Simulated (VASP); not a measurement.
# GaSb in VASP: notebook

Aim: see how the results for GaSb move with the level of theory and the settings. Levels: PBE, r2SCAN. Tasks: single point.

Everything below comes from runs of VASP 6.6.1. Logs are shortened: lines on timing, memory, paths and dates and some standing lists are left out, and cuts for length are marked.

### 1 The cell of the first run

The structure is cubic, space group F-43m (No. 216). The conventional cell has a = 6.132 Å, b = 6.132 Å, c = 6.132 Å, α = 90.00°, β = 90.00°, γ = 90.00°. Ga (site symmetry -43m) has 4 Sb at 2.66 Å within 3.5 Å. Sb (site symmetry -43m) has 4 Ga at 2.66 Å within 3.5 Å.

### 2 Single point, PBE

The input, INCAR:

```
ALGO = Normal
EDIFF = 1E-7
ENCUT = 520
GGA = PE
ISIF = 2
ISMEAR = -1
LASPH = T
LCHARG = T
LELF = T
LREAL = F
LVHAR = T
LWAVE = F
NBANDS = 16
NELM = 80
PREC = Accurate
SIGMA = 0.02
```

The input, KPOINTS:

```
k-points
0
Gamma
  8 8 8
```

The input, POSCAR:

```
GaSb
1.0
    0.0000000000      3.0658787979      3.0658787979
    3.0658787979      0.0000000000      3.0658787979
    3.0658787979      3.0658787979      0.0000000000
Ga Sb
1 1
Direct
    0.0000000000      0.0000000000      0.0000000000
    0.2500000000      0.2500000000      0.2500000000
```

Potentials or basis: VASP PAW PBE potentials, release 64 (Ga_d, Sb).

Command:

```console
$ cat potpaw_PBE.64/Ga_d/POTCAR potpaw_PBE.64/Sb/POTCAR > POTCAR
$ mpirun -np 1 vasp_std > vasp.out
```

OUTCAR:

```text
EDIFF = 1E-7
   ENCUT = 520
   GGA = PE
   ISIF = 2
   ISMEAR = -1
   LASPH = T
   LREAL = F
   NELM = 80
   PREC = Accurate

 ion  position               nearest neighbor table
   1  0.000  0.000  0.000-   2 2.66   2 2.66   2 2.66   2 2.66
   2  0.250  0.250  0.250-   1 2.66   1 2.66   1 2.66   1 2.66

  LATTYP: Found a face centered cubic cell.
 ALAT       =     6.1317575958

  Lattice vectors:

 A1 = (   0.0000000000,   3.0658787979,   3.0658787979)
 A2 = (   3.0658787979,   0.0000000000,   3.0658787979)
 A3 = (   3.0658787979,   3.0658787979,   0.0000000000)

Analysis of symmetry for initial positions (statically):
=====================================================================
 Subroutine PRICEL returns:
 Original cell was already a primitive cell.

 Routine SETGRP: Setting up the symmetry group for a
 face centered cubic supercell.

 Subroutine GETGRP returns: Found 24 space group operations
 (whereof 24 operations were pure point group operations)
 out of a pool of 48 trial point group operations.

The static configuration has the point symmetry T_d .

Analysis of symmetry for dynamics (positions and initial velocities):
=====================================================================
 Subroutine PRICEL returns:
 Original cell was already a primitive cell.

 Routine SETGRP: Setting up the symmetry group for a
 face centered cubic supercell.

 Subroutine GETGRP returns: Found 24 space group operations
 (whereof 24 operations were pure point group operations)
 out of a pool of 48 trial point group operations.

The dynamic configuration has the point symmetry T_d .

 Subroutine INISYM returns: Found 24 space group operations
 (whereof 24 operations are pure point group operations),
 and found     1 'primitive' translations

----------------------------------------------------------------------------------------

                                     Primitive cell

  volume of cell :      57.6361

  direct lattice vectors                    reciprocal lattice vectors
     0.000000000  3.065878798  3.065878798    -0.163085377  0.163085377  0.163085377
     3.065878798  0.000000000  3.065878798     0.163085377 -0.163085377  0.163085377
     3.065878798  3.065878798  0.000000000     0.163085377  0.163085377 -0.163085377

  length of vectors
     4.335807377  4.335807377  4.335807377     0.282472159  0.282472159  0.282472159

  position of ions in fractional coordinates (direct lattice)
     0.000000000  0.000000000  0.000000000
     0.250000000  0.250000000  0.250000000

  ion indices of the primitive-cell ions
   primitive index   ion index
                 1           1
                 2           2

----------------------------------------------------------------------------------------

 KPOINTS: k-points

Automatic generation of k-mesh.
 Grid dimensions read from file:
 generate k-points for:    8    8    8

 Generating k-lattice:

  Cartesian coordinates                     Fractional coordinates (reciprocal lattice)
    -0.020385672  0.020385672  0.020385672     0.125000000  0.000000000  0.000000000
     0.020385672 -0.020385672  0.020385672     0.000000000  0.125000000  0.000000000
     0.020385672  0.020385672 -0.020385672     0.000000000  0.000000000  0.125000000

  Length of vectors
     0.035309020  0.035309020  0.035309020

  Shift w.r.t. Gamma in fractional coordinates (k-lattice)
     0.000000000  0.000000000  0.000000000

 Subroutine IBZKPT returns following result:
 ===========================================

 Found     29 irreducible k-points:

 Following reciprocal coordinates:
            Coordinates               Weight
  0.000000  0.000000  0.000000      1.000000
  0.125000  0.000000  0.000000      8.000000
  0.250000  0.000000  0.000000      8.000000
  0.375000  0.000000  0.000000      8.000000
  0.500000  0.000000  0.000000      4.000000
  0.125000  0.125000  0.000000      6.000000
[... 16 lines left out ...]
  0.500000  0.250000  0.125000     48.000000
 -0.375000  0.250000  0.125000     24.000000
 [... further k-points ...]
   k-points           NKPTS =     29   k-points in BZ     NKDIM =     29   number of bands    NBANDS=     16
   number of dos      NEDOS =    301   number of ions     NIONS =      2
   total plane-waves  NPLWV =  32768
   dimension x,y,z NGX =    32 NGY =   32 NGZ =   32
   dimension x,y,z NGXF=    64 NGYF=   64 NGZF=   64
   ions per type =               1   1
   NGX,Y,Z   is equivalent  to a cutoff of  12.27, 12.27, 12.27 a.u.
   NGXF,Y,Z  is equivalent  to a cutoff of  24.54, 24.54, 24.54 a.u.
 SYSTEM =  unknown system
   PREC   = accura    normal or accurate (medium, high low for compatibility)
   ISTART =      0    job   : 0-new  1-cont  2-samecut
   ICHARG =      2    charge: 1-file 2-atom 10-const
   ISPIN  =      1    spin polarized calculation?
   LNONCOLLINEAR =      F non collinear calculations
   LSORBIT =      F    spin-orbit coupling
   LASPH  =      T    aspherical Exc in radial PAW
   ENCUT  =  520.0 eV  38.22 Ry    6.18 a.u.   8.06  8.06  8.06*2*pi/ulx,y,z
   NELM   =     80;   NELMIN=  2; NELMDL= -5     # of ELM steps
   EDIFF  = 0.1E-06   stopping-criterion for ELM
   LREAL  =      F    real-space projection
   EDIFFG = 0.1E-05   stopping-criterion for IOM
   NSW    =      0    number of steps for IOM
   IBRION =     -1    ionic relax: 0-MD 1-quasi-New 2-CG
   NFREE  =      0    steps in history (QN), initial steepest desc. (CG)
   ISIF   =      2    stress and relaxation
   ISYM   =      2    0-nonsym 1-usesym 2-fastsym
   POTIM  = 0.5000    time-step for ionic-motion
   TEBEG  =    0.0;   TEEND  =   0.0 temperature during run
   PSTRESS=    0.0 pullay stress
   NELECT =      18.0000    total number of electrons
   NUPDOWN=      -1.0000    fix difference up-down
   EMIN   =  10.00;   EMAX   =-10.00  energy-range for DOS
   EFERMI =   0.00;   METHOD = LEGACY
   ISMEAR =    -1;   SIGMA  =   0.02  broadening in eV -4-tet -1-fermi 0-gaus
   EFERMI_NEDOS =   21; number of points for ismear=-14 and -15
   IALGO  =     38    algorithm
   IMIX   =      4    mixing-type and parameters
     AMIX     =   0.40;   BMIX     =  1.00
     AMIX_MAG =   1.60;   BMIX_MAG =  1.00
  volume/ion in A,a.u.               =      28.82       194.47
  Fermi-wavevector in a.u.,A,eV,Ry     =   1.110710  2.098938 16.785191  1.233677
  Thomas-Fermi vector in A             =   2.247265
   LORBIT       =      0    0 simple, 1 ext, 2 COOP (PROOUT), +10 PAW based schemes
   GGA     = PE    functional components
   LHFCALC =     F    Hartree Fock is set to
   AEXX    =    0.0000 exact exchange contribution
   IVDW    =     0    specifies the selected vdW correction
   LEPSILON=     F    determine dielectric tensor
   LRPA    =     F    only Hartree local field effects (RPA)
 non-spin polarized calculation
  energy-cutoff  :      520.00
  volume of cell :       57.64
 maximum number of plane-waves:      1572
   NGX = 17   NGY = 17   NGZ = 17

 number of electron      17.9999989 magnetization

 Free energy of the ion-electron system (eV)
  ---------------------------------------------------
  ext. energy  EPLUGINS =         0.00000000
  ---------------------------------------------------
  free energy    TOTEN  =        -7.35129935 eV

  energy without entropy =       -7.35112524  energy(sigma->0) =       -7.35121229

 E-fermi :   4.8219     XC(G=0):  -9.0588

 val. band max:        4.8025298694   @ k =   0.0000   0.0000   0.0000
 cond. band min:       5.1918122215   @ k =   0.5000   0.0000   0.0000
 fundamental gap:      0.3892823521
 Fermi energy:         4.8219206691

 k-point     1 :       0.0000    0.0000    0.0000
  band No.  band energies     occupation
      1     -10.2191      2.00000
      2     -10.2191      2.00000
      3     -10.2191      2.00000
      4     -10.1705      2.00000
      5     -10.1705      2.00000
      6      -6.6271      2.00000
[... 8 lines left out ...]
     15      13.3812      0.00000
     16      13.3812      0.00000

 k-point     2 :       0.1250    0.0000    0.0000
  band No.  band energies     occupation
      1     -10.2232      2.00000
      2     -10.2174      2.00000
      3     -10.2174      2.00000
      4     -10.1707      2.00000
      5     -10.1707      2.00000
      6      -6.4685      2.00000
[... 8 lines left out ...]
     15      12.5945      0.00000
     16      12.5945      0.00000

 k-point     3 :       0.2500    0.0000    0.0000
  band No.  band energies     occupation
      1     -10.2327      2.00000
      2     -10.2134      2.00000
      3     -10.2134      2.00000
      4     -10.1708      2.00000
      5     -10.1708      2.00000
      6      -6.0171      2.00000
[... 8 lines left out ...]
     15      12.3801      0.00000
     16      12.3801      0.00000

 k-point     4 :       0.3750    0.0000    0.0000
  band No.  band energies     occupation
      1     -10.2421      2.00000
      2     -10.2099      2.00000
      3     -10.2099      2.00000
      4     -10.1705      2.00000
      5     -10.1705      2.00000
      6      -5.3920      2.00000
[... 8 lines left out ...]
     15      13.3274      0.00000
     16      13.3274      0.00000
[... 324 lines left out ...]
 k-point    22 :       0.3750    0.2500    0.1250
  band No.  band energies     occupation
      1     -10.2423      2.00000
      2     -10.2087      2.00000
      3     -10.2074      2.00000
      4     -10.1743      2.00000
      5     -10.1691      2.00000
      6      -5.6233      2.00000
[... 8 lines left out ...]
     15      13.8515      0.00000
     16      14.0721      0.00000

 k-point    23 :       0.5000    0.2500    0.1250
  band No.  band energies     occupation
      1     -10.2486      2.00000
      2     -10.2064      2.00000
      3     -10.2040      2.00000
      4     -10.1742      2.00000
      5     -10.1696      2.00000
      6      -5.0245      2.00000
[... 8 lines left out ...]
     15      13.5464      0.00000
     16      14.9534      0.00000

 k-point    24 :      -0.3750    0.2500    0.1250
  band No.  band energies     occupation
      1     -10.2509      2.00000
      2     -10.2057      2.00000
      3     -10.2027      2.00000
      4     -10.1734      2.00000
      5     -10.1702      2.00000
      6      -4.6697      2.00000
[... 8 lines left out ...]
     15      14.4483      0.00000
     16      14.9444      0.00000

 [... further k-points ...]

------------------------ aborting loop because EDIFF is reached ----------------------------------------

  FORCE on cell =-STRESS in cart. coord.  units (eV):
  Direction    XX          YY          ZZ          XY          YZ          ZX
  --------------------------------------------------------------------------------------
  -------------------------------------------------------------------------------------
  Total        0.7419518      0.7419518      0.7419518      0.0000000     -0.0000000     -0.0000000
  in kB       20.6248741     20.6248741     20.6248741      0.0000000     -0.0000000     -0.0000000
  external PRESSURE =      20.6248741 kB  Pullay stress =       0.0000000 kB

 VOLUME and BASIS-vectors are now :
 -----------------------------------------------------------------------------
  energy-cutoff  :      520.00
  volume of cell :       57.64
      direct lattice vectors                 reciprocal lattice vectors
     0.000000000  3.065878798  3.065878798    -0.163085377  0.163085377  0.163085377
     3.065878798  0.000000000  3.065878798     0.163085377 -0.163085377  0.163085377
     3.065878798  3.065878798  0.000000000     0.163085377  0.163085377 -0.163085377

 POSITION                                       TOTAL-FORCE (eV/Angst)
 -----------------------------------------------------------------------------------
      0.00000      0.00000      0.00000         0.000000     -0.000000     -0.000000
      1.53294      1.53294      1.53294        -0.000000      0.000000      0.000000
 -----------------------------------------------------------------------------------
    total drift:                                0.000002      0.000002      0.000002

  FREE ENERGIE OF THE ION-ELECTRON SYSTEM (eV)
  ---------------------------------------------------
  free  energy   TOTEN  =        -7.3512993464 eV

  energy  without entropy=       -7.3511252368  energy(sigma->0) =       -7.35121229
```

Run time: 25 s. Hardware: 1 thread of Intel Xeon 8259CL, shared host; peak memory 0.19 GiB.

Results:

* Free energy: -7.3513 eV
* Pressure: 2.1 GPa
* Band gap on the k mesh: zero (filled and empty bands touch)

Caveat: semilocal functionals underestimate gaps, and a narrow one can read as zero; spin-orbit coupling is left out, which moves the levels of the heavy elements.

### 3 Single point, r2SCAN

POSCAR is that of step 2.

The input, INCAR.step1:

```
SYSTEM = GaSb
PREC = Accurate
ENCUT = 520
ISMEAR = -1
SIGMA = 0.02
LREAL = .FALSE.
LASPH = .TRUE.
NELM = 80
NBANDS = 16
GGA = PE
ALGO = Normal
EDIFF = 1E-4
LWAVE = .TRUE.
LCHARG = .FALSE.
```

The input, INCAR.step2:

```
SYSTEM = GaSb
PREC = Accurate
ENCUT = 520
EDIFF = 1E-6
ISMEAR = -1
SIGMA = 0.02
LREAL = .FALSE.
LASPH = .TRUE.
NELM = 80
ALGO = Normal
ISIF = 2
LWAVE = .FALSE.
LCHARG = .FALSE.
METAGGA = R2SCAN
LMIXTAU = .TRUE.
NBANDS = 16
ISTART = 1
```

The input, KPOINTS:

```
Automatic mesh
0
G
  8 8 8
  0 0 0
```

Potentials or basis: VASP PAW PBE potentials, release 64 (Ga_d, Sb).

Command:

```console
$ cat potpaw_PBE.64/Ga_d/POTCAR potpaw_PBE.64/Sb/POTCAR > POTCAR
$ cp INCAR.step1 INCAR
$ mpirun -np 1 vasp_std > vasp.out
$ cp INCAR.step2 INCAR
$ mpirun -np 1 vasp_std > vasp.out
```

Wall time 79 s (1 thread of Intel Xeon 8259CL, shared host); peak memory 0.2 GiB.

It converged, with:

```
Free energy            : -37.6006 eV
Pressure               : 0.1 GPa
Band gap on the k mesh : 0.40 eV
```

Levels at points of the mesh, in eV from the valence-band top:
```csv
k point,band 7,band 8,band 9,band 10,band 11,band 12
"(0.00, 0.00, 0.00)",0.00,0.00,0.00,0.40,2.98,2.98
"(0.50, 0.00, 0.00)",-6.55,-1.20,-1.20,0.67,4.01,4.01
"(0.50, 0.50, 0.00)",-7.02,-2.67,-2.67,1.13,1.49,9.22
```

Caveat: semilocal functionals underestimate gaps, and a narrow one can read as zero; the PAW data sets were made with another functional, which shifts forces and pressure a little; spin-orbit coupling is left out, which moves the levels of the heavy elements.

### 4 Single point, PBE (epitaxial 111 strain -3.0%)

The input, INCAR:

```
  ALGO = Normal
  EDIFF = 1E-6
  ENCUT = 520
  GGA = PE
  ISIF = 2
  ISMEAR = -1
  LASPH = T
  LCHARG = F
  LREAL = F
  LWAVE = F
  NBANDS = 16
  NELM = 100
  PREC = Accurate
  SIGMA = 0.02
```

The input, KPOINTS:

```
k-points
0
Gamma
  8 8 8
```

The input, POSCAR:

```
GaSb
1.0
    0.0895588749      3.0634613089      3.0634613089
    3.0634613089      0.0895588749      3.0634613089
    3.0634613089      3.0634613089      0.0895588749
Ga Sb
1 1
Direct
    0.0020720402      0.0020720402      0.0020720402
    0.2479279598      0.2479279598      0.2479279598
```

Command:

```console
$ cat potpaw_PBE.64/Ga_d/POTCAR potpaw_PBE.64/Sb/POTCAR > POTCAR
$ mpirun -np 1 vasp_std > vasp.out
```

Wall time 63 s (1 thread of Intel Xeon 8259CL, shared host); peak memory 0.21 GiB.

It converged, with:

| Quantity | Value |
| --- | --- |
| Free energy | -7.2763 eV |
| Pressure | 4.9 GPa |
| Largest force | 0.038 eV/Å |
| Band gap on the k mesh | 0.14 eV |

Forces in eV/Å, atoms in the order of the input:
```
Ga   0.022  0.022  0.022
Sb  -0.022 -0.022 -0.022
```

Stress tensor (GPa, compression positive):
```
 4.86 -1.32 -1.32
-1.32  4.86 -1.32
-1.32 -1.32  4.86
```

Levels at points of the mesh, in eV from the valence-band top:
```
           k point  band 7  band 8  band 9  band 10  band 11  band 12
(0.00, 0.00, 0.00)   -0.43    0.00    0.00     0.14     2.47     2.76
(0.50, 0.00, 0.00)   -6.68   -1.52   -1.32     0.21     3.50     3.62
(0.50, 0.50, 0.00)   -7.13   -3.01   -2.68     0.62     1.15     8.69
(0.50, 0.50, 0.50)   -6.77   -1.13   -1.13     0.78     3.79     3.79
```

Caveat: the cell differs from its parent crystal (epitaxial 111 strain -3.0%); the cell stands under pressure; semilocal functionals underestimate gaps, and a narrow one can read as zero; spin-orbit coupling is left out, which moves the levels of the heavy elements. A k mesh can miss the band edges.

### 5 The runs side by side

| level | cell | gap on the mesh (eV) | pressure (GPa) |
| --- | --- | --- | --- |
| PBE | a = 4.336 Å, angles 60.0°, 2 atoms, atomic positions A | none | 2.1 |
| r2SCAN | a = 4.336 Å, angles 60.0°, 2 atoms, atomic positions A | 0.40 | 0.1 |
| PBE | a = 4.333 Å, angles 58.1°, 2 atoms, atomic positions B | 0.14 | 4.9 |

Alike in all rows: task single point; potentials or basis VASP PAW PBE potentials, release 64 (Ga_d, Sb); no spin polarisation; k mesh 8 × 8 × 8; cutoff (eV) 520; smearing fermi-dirac 0.02 eV.

Caveats: semilocal functionals underestimate gaps, and a narrow one can read as zero; spin-orbit coupling is left out, which moves the levels of the heavy elements; the PAW data sets were made with another functional, which shifts forces and pressure a little (at least some runs); the cell stands under pressure (at least some runs).

Absolute energies hang on the potentials; compare differences alone.

The gap in the log of VASP goes by the Fermi energy; the results here count the filled bands.